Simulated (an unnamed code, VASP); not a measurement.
## One calculation of OsRh, two programs

```xyz
2
Lattice="3.0757 0.0000 0.0000 0.0000 3.0757 0.0000 0.0000 0.0000 3.0757" Properties=species:S:1:pos:R:3 pbc="T T T"
Os    0.0000    0.0000    0.0000
Rh    1.5379    1.5379    1.5379
```

Alike in both runs: task relaxation of cell and atoms; functional PBE; k mesh 18 × 18 × 18; occupations gaussian, width 0.1 eV; no spin polarisation.

|  | VASP | unnamed code |
| --- | --- | --- |
| version | VASP 6.6.1 | unnamed code |
| potentials or method | VASP PAW PBE potentials, release 64 (Os, Rh_pv) | scalar-relativistic, plane waves, PAW |
| plane-wave cutoff (eV) | 600 | 420 |
| valence electrons in the cell | 23 | 33 |

```tsv
	VASP	unnamed code	unnamed code less VASP
gap on the k mesh at the Fermi level, each at its own relaxed structure (eV)	none	none	-
relaxed volume (Å³/atom)	14.55	14.55	-0.005
relaxed length of the cell vector where the two differ most in proportion (Å)	3.076	3.076	-0.0004
```

A gap of «none» marks a metal or a gap that the smearing closes. VASP's potentials hold 23 valence electrons a cell and the unnamed code's 33, so a difference there can come from the potentials and not from the codes.

Spin-orbit coupling is off throughout.

Run times:

- unnamed code: 8 s of wall time on 1 thread of an Intel Xeon 6975P-C (Granite Rapids), started by `dft run input.yaml --threads 1 --pin off --max-ram 2560MiB --backend cpu --events-out ev --progress --plain --runs-dir out`.

Each run was timed once on a host shared with other jobs, which can slow it. The unnamed code's time covers its whole relaxation, of 2 steps. The unnamed code was a development build. These times show the scale of the cost.
